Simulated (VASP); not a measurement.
# CdTe (F-43m) in VASP: a series of runs

Runs on CdTe. Level: LDA. Tasks: single point.

Program: VASP 6.6.1. These are calculated values, not measurements. Logs are shortened: lines on timing, memory, paths and dates and some standing lists are left out, and cuts for length are marked.

### Step 1. The cell of the first run

Symmetry: F-43m, No. 216, cubic system. Conventional cell: a = 6.409 Å, b = 6.409 Å, c = 6.409 Å, α = 90.00°, β = 90.00°, γ = 90.00°. Cd (site symmetry -43m) has 4 Te at 2.78 Å within 3.7 Å. Te (site symmetry -43m) has 4 Cd at 2.78 Å within 3.7 Å.

### Step 2. Single point, LDA

INCAR reads:

```
SYSTEM = CdTe
ALGO = Normal
EDIFF = 1E-6
ENCUT = 500
GGA_COMPAT = .FALSE.
ISIF = 2
ISMEAR = 0
LASPH = .TRUE.
LCHARG = .FALSE.
LREAL = .FALSE.
LWAVE = .FALSE.
NBANDS = 16
NELM = 120
PREC = Accurate
SIGMA = 0.02
```

KPOINTS reads:

```
k-points
0
G
  10 10 10
  0 0 0
```

POSCAR reads:

```
CdTe
1.0
    0.0000000000      3.2045939763      3.2045939763
    3.2045939763      0.0000000000      3.2045939763
    3.2045939763      3.2045939763      0.0000000000
Cd Te
1 1
Direct
    0.0000000000      0.0000000000      0.0000000000
    0.7500000000      0.7500000000      0.7500000000
```

Potentials or basis: VASP PAW LDA potentials, release 64 (Cd, Te).

Launch:

```
> cat potpaw_LDA.64/Cd/POTCAR potpaw_LDA.64/Te/POTCAR > POTCAR
> mpirun -np 1 vasp_std > vasp.out
```

OUTCAR:

```text
SYSTEM = CdTe
   EDIFF = 1E-6
   ENCUT = 500
   ISIF = 2
   ISMEAR = 0
   LASPH = .TRUE.
   LREAL = .FALSE.
   NELM = 120
   PREC = Accurate

 ion  position               nearest neighbor table
   1  0.000  0.000  0.000-   2 2.78   2 2.78   2 2.78   2 2.78
   2  0.750  0.750  0.750-   1 2.78   1 2.78   1 2.78   1 2.78

  LATTYP: Found a face centered cubic cell.
 ALAT       =     6.4091879526

  Lattice vectors:

 A1 = (   0.0000000000,   3.2045939763,   3.2045939763)
 A2 = (   3.2045939763,   0.0000000000,   3.2045939763)
 A3 = (   3.2045939763,   3.2045939763,   0.0000000000)

Analysis of symmetry for initial positions (statically):
=====================================================================
 Subroutine PRICEL returns:
 Original cell was already a primitive cell.

 Routine SETGRP: Setting up the symmetry group for a
 face centered cubic supercell.

 Subroutine GETGRP returns: Found 24 space group operations
 (whereof 24 operations were pure point group operations)
 out of a pool of 48 trial point group operations.

The static configuration has the point symmetry T_d .

Analysis of symmetry for dynamics (positions and initial velocities):
=====================================================================
 Subroutine PRICEL returns:
 Original cell was already a primitive cell.

 Routine SETGRP: Setting up the symmetry group for a
 face centered cubic supercell.

 Subroutine GETGRP returns: Found 24 space group operations
 (whereof 24 operations were pure point group operations)
 out of a pool of 48 trial point group operations.

The dynamic configuration has the point symmetry T_d .

 Subroutine INISYM returns: Found 24 space group operations
 (whereof 24 operations are pure point group operations),
 and found     1 'primitive' translations

----------------------------------------------------------------------------------------

                                     Primitive cell

  volume of cell :      65.8187

  direct lattice vectors                    reciprocal lattice vectors
     0.000000000  3.204593976  3.204593976    -0.156026006  0.156026006  0.156026006
     3.204593976  0.000000000  3.204593976     0.156026006 -0.156026006  0.156026006
     3.204593976  3.204593976  0.000000000     0.156026006  0.156026006 -0.156026006

  length of vectors
     4.531980263  4.531980263  4.531980263     0.270244970  0.270244970  0.270244970

  position of ions in fractional coordinates (direct lattice)
     0.000000000  0.000000000  0.000000000
     0.750000000  0.750000000  0.750000000

[... 77 lines left out ...]
   LREAL  =      F    real-space projection
   EDIFFG = 0.1E-04   stopping-criterion for IOM
   NSW    =      0    number of steps for IOM
   IBRION =     -1    ionic relax: 0-MD 1-quasi-New 2-CG
   NFREE  =      0    steps in history (QN), initial steepest desc. (CG)
   ISIF   =      2    stress and relaxation
   ISYM   =      2    0-nonsym 1-usesym 2-fastsym
   POTIM  = 0.5000    time-step for ionic-motion
   TEBEG  =    0.0;   TEEND  =   0.0 temperature during run
   PSTRESS=    0.0 pullay stress
   NELECT =      18.0000    total number of electrons
   NUPDOWN=      -1.0000    fix difference up-down
   EMIN   =  10.00;   EMAX   =-10.00  energy-range for DOS
   EFERMI =   0.00;   METHOD = LEGACY
   ISMEAR =     0;   SIGMA  =   0.02  broadening in eV -4-tet -1-fermi 0-gaus
   EFERMI_NEDOS =   21; number of points for ismear=-14 and -15
   IALGO  =     38    algorithm
   IMIX   =      4    mixing-type and parameters
     AMIX     =   0.40;   BMIX     =  1.00
     AMIX_MAG =   1.60;   BMIX_MAG =  1.00
  volume/ion in A,a.u.               =      32.91       222.08
  Fermi-wavevector in a.u.,A,eV,Ry     =   1.062631  2.008082 15.363502  1.129186
  Thomas-Fermi vector in A             =   2.198089
   LORBIT       =      0    0 simple, 1 ext, 2 COOP (PROOUT), +10 PAW based schemes
   GGA     = CA    functional components
   LHFCALC =     F    Hartree Fock is set to
   AEXX    =    0.0000 exact exchange contribution
   IVDW    =     0    specifies the selected vdW correction
   LEPSILON=     F    determine dielectric tensor
   LRPA    =     F    only Hartree local field effects (RPA)
 non-spin polarized calculation
 Gauss-broadening in eV      SIGMA  =   0.02
  energy-cutoff  :      500.00
  volume of cell :       65.82
 maximum number of plane-waves:      1695
 NGX is ok and might be reduce to    36

 number of electron      17.9999996 magnetization

 Free energy of the ion-electron system (eV)
  ---------------------------------------------------
  ext. energy  EPLUGINS =         0.00000000
  ---------------------------------------------------
  free energy    TOTEN  =        -6.05186198 eV

  energy without entropy =       -6.05186198  energy(sigma->0) =       -6.05186198

 E-fermi :   2.5774     XC(G=0):  -9.0917

 val. band max:        2.4689024080   @ k =   0.0000   0.0000   0.0000
 cond. band min:       3.1239846880   @ k =   0.0000   0.0000   0.0000
 fundamental gap:      0.6550822800
 Fermi energy:         2.5774333146

 k-point     1 :       0.0000    0.0000    0.0000
  band No.  band energies     occupation
      1      -8.9690      2.00000
      2      -5.9434      2.00000
      3      -5.9434      2.00000
      4      -5.9434      2.00000
      5      -5.6535      2.00000
      6      -5.6535      2.00000
[... 433 lines left out ...]
      3      -5.8058      2.00000
      4      -5.7459      2.00000
      5      -5.6286      2.00000
      6      -5.3919      2.00000
[... 8 lines left out ...]
     15      13.0078      0.00000
     16      14.1233      0.00000

 [... further k-points ...]

------------------------ aborting loop because EDIFF is reached ----------------------------------------

  FORCE on cell =-STRESS in cart. coord.  units (eV):
  Direction    XX          YY          ZZ          XY          YZ          ZX
  --------------------------------------------------------------------------------------
  -------------------------------------------------------------------------------------
  Total        0.1051344      0.1051344      0.1051344      0.0000000      0.0000000      0.0000000
  in kB        2.5592126      2.5592126      2.5592126      0.0000000      0.0000000      0.0000000
  external PRESSURE =       2.5592126 kB  Pullay stress =       0.0000000 kB

 VOLUME and BASIS-vectors are now :
 -----------------------------------------------------------------------------
  energy-cutoff  :      500.00
  volume of cell :       65.82
      direct lattice vectors                 reciprocal lattice vectors
     0.000000000  3.204593976  3.204593976    -0.156026006  0.156026006  0.156026006
     3.204593976  0.000000000  3.204593976     0.156026006 -0.156026006  0.156026006
     3.204593976  3.204593976  0.000000000     0.156026006  0.156026006 -0.156026006

 POSITION                                       TOTAL-FORCE (eV/Angst)
 -----------------------------------------------------------------------------------
      0.00000      0.00000      0.00000         0.000000      0.000000      0.000000
      4.80689      4.80689      4.80689        -0.000000     -0.000000     -0.000000
 -----------------------------------------------------------------------------------
    total drift:                               -0.000000     -0.000000     -0.000000

  FREE ENERGIE OF THE ION-ELECTRON SYSTEM (eV)
  ---------------------------------------------------
  free  energy   TOTEN  =        -6.0518619783 eV

  energy  without entropy=       -6.0518619783  energy(sigma->0) =       -6.05186198
```

It took 80 s on 1 thread of Intel Xeon 8481C, shared host; peak memory 0.2 GiB.

Results:

```yaml
Free_energy: -6.0519 eV
Pressure: 0.3 GPa
Band_gap_on_the_k_mesh: 0.66 eV
```

Caveat: semilocal functionals underestimate gaps, and a narrow one can read as zero; spin-orbit coupling is left out, which moves the levels of the heavy elements.

### Step 3. Single point, LDA

INCAR reads:

```
ALGO = Normal
EDIFF = 1E-6
ENCUT = 500
GGA_COMPAT = False
ISIF = 2
ISMEAR = 0
LASPH = True
LCHARG = False
LREAL = False
LWAVE = False
NBANDS = 16
NELM = 120
PREC = Accurate
SIGMA = 0.02
```

KPOINTS reads:

```
k-points
0
Gamma
  10 10 10
```

POSCAR is that of step 2.

Potentials or basis: VASP PAW LDA potentials, release 64 (Cd, Te).

Launch:

```
> cat potpaw_LDA.64/Cd/POTCAR potpaw_LDA.64/Te/POTCAR > POTCAR
> mpirun -np 1 vasp_std > vasp.out
```

Run time: 34 s. Hardware: 1 thread of Intel Xeon (Emerald Rapids), shared host; peak memory 0.2 GiB.

It converged, with:

```
Free energy            : -6.0519 eV
Pressure               : 0.3 GPa
Band gap on the k mesh : 0.66 eV
```

Levels at points of the mesh, in eV from the valence-band top:
| k point | band 7 | band 8 | band 9 | band 10 | band 11 | band 12 |
| --- | --- | --- | --- | --- | --- | --- |
| (0.00, 0.00, 0.00) | 0.00 | 0.00 | 0.00 | 0.66 | 4.48 | 4.48 |
| (0.50, 0.00, 0.00) | -4.69 | -0.84 | -0.84 | 1.69 | 5.08 | 5.08 |
| (0.50, 0.50, 0.00) | -4.54 | -2.01 | -2.01 | 2.37 | 2.54 | 8.82 |

Caveat: semilocal functionals underestimate gaps, and a narrow one can read as zero; spin-orbit coupling is left out, which moves the levels of the heavy elements.

### Step 4. Single point, LDA

INCAR reads:

```
SYSTEM = CdTe
ALGO = Normal
EDIFF = 1E-6
ENCUT = 500
GGA_COMPAT = .FALSE.
ISIF = 2
ISMEAR = 0
LASPH = .TRUE.
LCHARG = .FALSE.
LREAL = .FALSE.
LWAVE = .FALSE.
NBANDS = 16
NELM = 120
PREC = Accurate
SIGMA = 0.02
```

KPOINTS reads:

```
k-points
0
G
  10 10 10
  0 0 0
```

POSCAR reads:

```
CdTe
1.0
    0.0000000000      3.2045939769      3.2045939769
    3.2045939769      0.0000000000      3.2045939769
    3.2045939769      3.2045939769      0.0000000000
Cd Te
1 1
Direct
    0.0000000000      0.0000000000      0.0000000000
    0.7500000000      0.7500000000      0.7500000000
```

Potentials or basis: VASP PAW LDA potentials, release 64 (Cd, Te).

Launch:

```
> cat potpaw_LDA.64/Cd/POTCAR potpaw_LDA.64/Te/POTCAR > POTCAR
> mpirun -np 1 vasp_std > vasp.out
```

OUTCAR:

```text
SYSTEM = CdTe
   EDIFF = 1E-6
   ENCUT = 500
   ISIF = 2
   ISMEAR = 0
   LASPH = .TRUE.
   LREAL = .FALSE.
   NELM = 120
   PREC = Accurate

 ion  position               nearest neighbor table
   1  0.000  0.000  0.000-   2 2.78   2 2.78   2 2.78   2 2.78
   2  0.750  0.750  0.750-   1 2.78   1 2.78   1 2.78   1 2.78

  LATTYP: Found a face centered cubic cell.
 ALAT       =     6.4091879538

  Lattice vectors:

 A1 = (   0.0000000000,   3.2045939769,   3.2045939769)
[... 643 lines left out ...]
------------------------ aborting loop because EDIFF is reached ----------------------------------------

  FORCE on cell =-STRESS in cart. coord.  units (eV):
  Direction    XX          YY          ZZ          XY          YZ          ZX
  --------------------------------------------------------------------------------------
  -------------------------------------------------------------------------------------
  Total        0.1051344      0.1051344      0.1051344      0.0000000      0.0000000     -0.0000000
  in kB        2.5592122      2.5592122      2.5592122      0.0000000      0.0000000     -0.0000000
  external PRESSURE =       2.5592122 kB  Pullay stress =       0.0000000 kB

 VOLUME and BASIS-vectors are now :
 -----------------------------------------------------------------------------
  energy-cutoff  :      500.00
  volume of cell :       65.82
      direct lattice vectors                 reciprocal lattice vectors
     0.000000000  3.204593977  3.204593977    -0.156026006  0.156026006  0.156026006
     3.204593977  0.000000000  3.204593977     0.156026006 -0.156026006  0.156026006
     3.204593977  3.204593977  0.000000000     0.156026006  0.156026006 -0.156026006

 POSITION                                       TOTAL-FORCE (eV/Angst)
 -----------------------------------------------------------------------------------
      0.00000      0.00000      0.00000         0.000000     -0.000000     -0.000000
      4.80689      4.80689      4.80689        -0.000000      0.000000      0.000000
 -----------------------------------------------------------------------------------
    total drift:                               -0.000000     -0.000000     -0.000000

  FREE ENERGIE OF THE ION-ELECTRON SYSTEM (eV)
  ---------------------------------------------------
  free  energy   TOTEN  =        -6.0518619783 eV

  energy  without entropy=       -6.0518619783  energy(sigma->0) =       -6.05186198
```

Wall time 28 s (1 thread of Intel Xeon 8481C, shared host); peak memory 0.2 GiB.

What came out:

- Free energy: -6.0519 eV
- Pressure: 0.3 GPa
- Band gap on the k mesh: 0.66 eV

Caveat: semilocal functionals underestimate gaps, and a narrow one can read as zero; spin-orbit coupling is left out, which moves the levels of the heavy elements.
